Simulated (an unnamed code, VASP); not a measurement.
# Se: VASP beside the unnamed code

The input INCAR:

```
PREC     = Accurate       # precision mode
ENCUT    = 520            # plane-wave cutoff, eV
EDIFF    = 1E-7           # SCF threshold, eV
ISMEAR   = -1             # smearing method
SIGMA    = 0.1            # smearing width, eV
LREAL    = False          # projectors in reciprocal space
LASPH    = True           # aspherical terms in the spheres
NELM     = 60             # most SCF steps
ALGO     = Normal         # electronic algorithm
ISIF     = 2              # what is computed and relaxed
LWAVE    = False          # write WAVECAR
LCHARG   = True           # write CHGCAR
GGA      = CA             # functional
LELF     = True           # ELF
LVHAR    = True         
NBANDS   = 16             # bands
```

KPOINTS

```
Automatic mesh
0
Gamma
  9 9 11
```

POSCAR

```
Se
1.0
    4.6538744582      0.0000000000      0.0000000000
   -2.3269372291      4.0303735069      0.0000000000
    0.0000000000      0.0000000000      3.1051736948
Se
3
Direct
    1.0000000000      0.0000000000      0.0000000000
    0.3333333333      0.6666666667      0.5000000000
    0.6666666667      0.3333333333      0.5000000000
```

Input for the unnamed code:

```yaml
crystal:
  lattice:
    - [4.6538744582, 0.0, 0.0]
    - [-2.3269372291, 4.0303735069, 0.0]
    - [0.0, 0.0, 3.1051736948]
  atoms:
    - { symbol: Se, position: [1.0, 0.0, 0.0] }
    - { symbol: Se, position: [0.3333333333, 0.6666666667, 0.5] }
    - { symbol: Se, position: [0.6666666667, 0.3333333333, 0.5] }
hamiltonian:
  xc: lda
  pseudopotentials:
    kind: paw
    paw:
      Se: "pseudopotentials/Se.paw"
basis:
  ecutwfc: 420
  fft_grid_basis: typed
kpoints:
  mp_grid: { grid: [9, 9, 11], shift: [0, 0, 0] }
magnetization:
  spin_polarized: false
scf:
  occupations: { method: fermi_dirac, width: 0.1 }
  lower_state_search: "off"
output:
  stress: true
  write_density: true
  write_potential: true
  elf: true
  volumetric_format: npy
```

Alike in both runs: task single point; functional LDA; k mesh 9 × 9 × 11; occupations fermi-dirac, width 0.1 eV; no spin polarisation.

```csv
,VASP,unnamed code
version,VASP 6.6.1,unnamed code
potentials or method,"VASP PAW LDA potentials, release 64 (Se)","plane waves (420 eV) with PAW, scalar-relativistic"
plane-wave cutoff (eV),520,420
valence electrons in the cell,18,48
```

|  | VASP | unnamed code | unnamed code less VASP |
| --- | --- | --- | --- |
| pressure (GPa) | 0.1 | -0.1 | -0.16 |
| traceless stress, the component that is largest in VASP (GPa) | 0.62 | 0.66 | +0.044 |

The unnamed code warns that its potentials were made for another functional, while VASP's fit it. LDA's correlation is that of Perdew and Zunger in VASP and of Perdew and Wang (1992) in the unnamed code. VASP's potentials hold 18 valence electrons a cell and the unnamed code's 48, so a difference there can come from the potentials and not from the codes.

Time and hardware:

- unnamed code: 4.5 s of wall time on 2 threads of an AMD EPYC 7R43 (Zen 3), started by `dft run input.yaml --threads 2 --pin off --max-ram 5120MiB --backend cpu --events-out ev --progress --plain --runs-dir out`.

Each run was timed once on a host shared with other jobs, which can slow it. A run may also have computed things that aren't shown. The unnamed code was a development build.
